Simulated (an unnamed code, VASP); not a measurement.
## HC12: VASP beside the unnamed code

```xyz
26
Lattice="5.0509 0.0000 0.0000 0.0000 5.0509 0.0000 0.0000 0.0000 22.3755" Properties=species:S:1:pos:R:3 pbc="T T T"
C     0.0000    1.2627    4.0000
C     0.0000    3.7882    4.0000
C     2.5255    1.2627    4.0000
C     2.5255    3.7882    4.0000
C     0.0000    0.0000    4.8929
C     0.0000    2.5255    4.8929
C     2.5255    0.0000    4.8929
C     2.5255    2.5255    4.8929
C     1.2627    0.0000    5.7858
C     1.2627    2.5255    5.7858
C     3.7882    0.0000    5.7858
C     3.7882    2.5255    5.7858
C     1.2627    1.2627    6.6590
C     1.2627    3.7882    6.6590
C     3.7882    1.2627    6.6590
C     3.7882    3.7882    6.6590
C     0.0000    1.2627    7.5962
C     0.0000    3.7882    7.5962
C     2.5255    1.2627    7.5962
C     2.5255    3.7882    7.5962
C     0.0000    0.0000    8.3755
C     0.0000    2.5255    8.3755
C     2.5255    0.0000    8.3755
C     2.5255    2.5255    8.3755
H     4.4604    1.8941   10.4255
H     5.6414    1.8941   10.4255
```

Alike in both runs: task single point; functional PBE; k mesh 5 × 5 × 1; occupations gaussian, width 0.05 eV; no spin polarisation.

|  | VASP | unnamed code |
| --- | --- | --- |
| version | VASP 6.6.1 | unnamed code |
| potentials or method | VASP PAW PBE potentials, release 64 (C, H) | scalar-relativistic, plane waves, PAW |
| plane-wave cutoff (eV) | 520 | 420 |
| valence electrons in the cell | 98 | 98 |

|  | VASP | unnamed code | unnamed code less VASP |
| --- | --- | --- | --- |
| gap on the k mesh at the Fermi level (eV) | none | none | - |
| rms of the force components (eV/Å) | 0.986 | 0.990 | +0.0036 |

Atom by atom the forces differ by 0.013 eV/Å (rms over components). A gap of «none» marks a metal or a gap that the smearing closes. With one functional, cell and mesh, what is left measures potentials, basis and numerics. The unnamed code's warnings: xc potential rough in thin density.

Time and hardware:

- unnamed code: 59 s of wall time on 2 threads of an Arm Neoverse N1, started by `dft run input.yaml --threads 2 --pin off --max-ram 6144MiB --backend cpu --events-out ev --progress --plain --runs-dir out`.

Each time is that of a single run on a shared host, so it is rough. A time includes anything else that the run computed. The unnamed code was a development build.
